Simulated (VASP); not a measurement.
Runs of VASP 6.6.1 on AlCo (rocksalt type). The structure is that of space group Fm-3m (No. 225), or close to it. The cells are those of the table. 

| task | cell | cutoff (eV) | gap on the mesh (eV) | pressure (GPa) |
| --- | --- | --- | --- | --- |
| single point | a = 3.310 Å, angles 60.0°, 2 atoms | 520 | none | 0.3 |
| single point | a = 2.712 Å, angles 60.0°, 2 atoms | 520 | none | (a) |
| single point | a = 3.242 Å, angles 60.0°, 2 atoms | 520 | none | 10.3 |
| relaxation of cell and atoms | relaxed from a = 3.414 Å, angles 60.0°, 2 atoms | 600 | none | 0.0 |
| single point | a = 2.852 Å, angles 60.0°, 2 atoms | 520 | none | 159.2 |
| single point | a = 2.966 Å, angles 60.0°, 2 atoms | 520 | none | 92.4 |
| single point | a = 3.072 Å, angles 60.0°, 2 atoms | 520 | none | (b) |
| single point | a = 3.172 Å, angles 60.0°, 2 atoms | 520 | none | 24.0 |

Alike in all rows: level LDA; potentials or basis VASP PAW LDA potentials, release 64 (Co, Al); no spin polarisation; k mesh 15 × 15 × 15; smearing fermi-dirac 0.08 eV.

Q: Estimate the missing entries.

A: (a) 289.0; (b) 50.7.

Caveats: the run has no spin polarisation; the cell stands under pressure (at least some runs).

A gap of «none» marks levels without a gap at the run's occupations.

Wall time of the runs with 2 atoms in the input: LDA single point (6 runs), 16 to 60 s each; LDA cell relaxation, 2.1 min. They ran on one MPI rank of Intel Xeon 8259CL. Launch command: `mpirun -np 1 vasp_std > vasp.out`. The times give a sense of scale, and aren't a controlled comparison. The hosts were shared with other jobs, which can slow a run.
